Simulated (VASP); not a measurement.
Here is a VASP 6.6.1 calculation.

File INCAR:

```
SYSTEM = In2SbAs
ALGO = Normal ; EDIFF = 1E-7
EDIFFG = -0.005 ; ENCUT = 500
GGA = PE ; GGA_COMPAT = .FALSE.
IBRION = 2 ; ISIF = 3
ISMEAR = -1 ; LASPH = .TRUE.
LCHARG = .FALSE. ; LREAL = .FALSE.
LWAVE = .FALSE. ; NELM = 120
NELMIN = 4 ; NSW = 80
PREC = Accurate ; SIGMA = 0.02
```

File KPOINTS:

```
k-points
0
G
  6 6 2
  0 0 0
```

The input POSCAR:

```
In2SbAs
1.0
    4.3761767248      0.0000000000      0.0000000000
   -2.1880883624      3.7898802151      0.0000000000
    0.0000000000      0.0000000000     14.2925931832
As Sb In
2 2 4
Direct
    0.6666666667      0.3333333333      0.0000000000
    0.3333333333      0.6666666667      0.7500000000
    0.6666666667      0.3333333333      0.5000000000
    0.3333333333      0.6666666667      0.2500000000
    0.6666666667      0.3333333333      0.8125000000
    0.6666666667      0.3333333333      0.3125000000
    0.3333333333      0.6666666667      0.5625000000
    0.3333333333      0.6666666667      0.0625000000
```

Potentials or basis: VASP PAW PBE potentials, release 64 (As, Sb, In_d).

Run with:

```console
$ cat potpaw_PBE.64/As/POTCAR potpaw_PBE.64/Sb/POTCAR potpaw_PBE.64/In_d/POTCAR > POTCAR
$ mpirun -np 1 vasp_std > vasp.out
```

(1) Predict the relaxed cell.

(2) Predict the relaxed volume.

Answers

(1) a = 4.532 Å, b = 4.532 Å, c = 14.860 Å, α = 90.00°, β = 90.00°, γ = 120.00°.

(2) 33.04 Å³/atom.

The PBE cell relaxation behind this (8 atoms in its input) took 44 min (wall time) on one MPI rank of virtual AMD Turin. The host was shared with other jobs, which can slow a run.
